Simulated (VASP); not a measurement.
A run of VASP 6.6.1:

File INCAR:

```
ALGO = Normal ; EDIFF = 1E-6
EFERMI = MIDGAP ; ENCUT = 320
GGA = PE ; GGA_COMPAT = False
ISIF = 2 ; ISMEAR = 0
ISYM = 0 ; LASPH = True
LCHARG = False ; LREAL = False
LWAVE = False ; NELM = 120
PREC = Accurate ; SIGMA = 0.03
```

Contents of KPOINTS:

```
k-points
0
Gamma
  2 2 2
```

File POSCAR:

```
MgTe
1.0
    0.0000000000      9.6959964717      9.6959964717
    9.6959964717      0.0000000000      9.6959964717
    6.4639976478      6.4639976478      0.0000000000
Te Mg
18 18
Direct
    0.0871150000      0.0797360000      0.1264870000
    0.0868870000      0.0836100000      0.6224640000
    0.0812810000      0.4194740000      0.1257750000
    0.0809510000      0.4187750000      0.6234120000
    0.0857500000      0.7453910000      0.1311540000
    0.0783000000      0.7554430000      0.6329180000
    0.4134000000      0.0801610000      0.1315160000
    0.4187840000      0.0816370000      0.6262690000
    0.4189980000      0.4192500000      0.1184490000
    0.4177800000      0.4169450000      0.6229390000
    0.4155230000      0.7534950000      0.1253450000
    0.4175290000      0.7528180000      0.6270640000
    0.7471700000      0.0842500000      0.1259070000
    0.7492370000      0.0820830000      0.6217350000
    0.7511740000      0.4181960000      0.1188880000
    0.7501670000      0.4162130000      0.6215450000
    0.7516200000      0.7496340000      0.1200890000
    0.7526510000      0.7519320000      0.6182400000
    0.0020600000      0.0014200000     -0.0020300000
   -0.0042590000      0.0034870000      0.4898640000
   -0.0000420000      0.3363520000     -0.0055680000
    0.0035490000      0.3366340000      0.4995310000
    0.0007110000      0.6679710000      0.0000760000
    0.0000220000      0.6703430000      0.4926220000
    0.3304440000     -0.0002580000      0.0036640000
    0.3340810000      0.0003810000      0.4940520000
    0.3338920000      0.3359450000     -0.0026920000
    0.3315460000      0.3330990000      0.5040310000
    0.3290240000      0.6689660000      0.0038310000
    0.3287970000      0.6687280000      0.5053070000
    0.6639610000      0.0032960000      0.0039890000
    0.6650450000      0.0005420000      0.4981670000
    0.6695240000      0.3312120000     -0.0039490000
    0.6658060000      0.3348190000      0.5014170000
    0.6692940000      0.6661330000     -0.0004130000
    0.6659470000      0.6669140000      0.5043760000
```

Potentials or basis: VASP PAW PBE potentials, release 64 (Te, Mg).

Launch:

```sh
$ cat potpaw_PBE.64/Te/POTCAR potpaw_PBE.64/Mg/POTCAR > POTCAR
$ mpirun -np 8 vasp_std > vasp.out
```

Hardware: 8 MPI ranks on Intel(R) Xeon(R) 6975P-C (Granite Rapids), with other jobs on the host.

**Question.** Estimate the wall time of this run.

**Answer.** Run time: 3 min on 8 MPI ranks on Intel(R) Xeon(R) 6975P-C (Granite Rapids), on a shared host, peak memory 0.28 GiB a rank. Counts: scf iterations 16, k points 8.
